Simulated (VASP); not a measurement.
Input of a VASP 6.6.1 run:

POSCAR

```
SnSe2
1.0
    3.8735452534      0.0000000000      0.0000000000
   -1.9367726267      3.3545885921      0.0000000000
    0.0000000000      0.0000000000     30.0650267632
Sn Se
1 2
Direct
    0.0000000000      0.0000000000      0.2993511388
    0.3333333333      0.6666666667      0.3512948420
    0.6666666667      0.3333333333      0.2474074356
```

The input INCAR.step1:

```
PREC = Accurate
ENCUT = 520
ISMEAR = 0
SIGMA = 0.01
LREAL = False
LASPH = True
NELM = 80
LDIPOL = True
IDIPOL = 3
DIPOL = 0.5 0.5 0.299
NBANDS = 20
GGA = PE
ALGO = Normal
EDIFF = 1E-4
LWAVE = True
LCHARG = False
```

File INCAR.step2:

```
PREC = Accurate
ENCUT = 520
EDIFF = 1E-6
ISMEAR = 0
SIGMA = 0.01
LREAL = False
LASPH = True
NELM = 80
ALGO = Normal
ISIF = 2
LWAVE = False
LCHARG = False
LDIPOL = True
IDIPOL = 3
DIPOL = 0.5 0.5 0.299
METAGGA = R2SCAN
LMIXTAU = True
NBANDS = 20
ISTART = 1
```

The input KPOINTS:

```
regular mesh
0
Gamma
  12 12 1
```

Potentials or basis: VASP PAW PBE potentials, release 64 (Sn_d, Se).

Command:

```sh
$ cat potpaw_PBE.64/Sn_d/POTCAR potpaw_PBE.64/Se/POTCAR > POTCAR
$ cp INCAR.step1 INCAR
$ mpirun -np 1 vasp_std > vasp.out
$ cp INCAR.step2 INCAR
$ mpirun -np 1 vasp_std > vasp.out
```

Problem. What does it give for the band gap on the k mesh?

Solution. 1.17 eV (least direct gap 1.45 eV).

Problem. What does it give for the largest force?

Solution. 0.008 eV/Å.

Forces on the atoms (eV/Å):
```
Sn   0.000  0.000  0.000
Se   0.000  0.000  0.008
Se   0.000  0.000 -0.008
```

Caveat: the cell differs from its parent crystal (strain +1.0%); the PAW data sets were made with another functional, which shifts forces and pressure a little; spin-orbit coupling is left out, which moves the levels of the heavy elements.

Timing: the r2SCAN single point behind this (3 atoms in its input) needed 36 min of wall time on one MPI rank of Intel Xeon Platinum 8375C (Ice Lake). The host was shared with other jobs, which can slow a run.
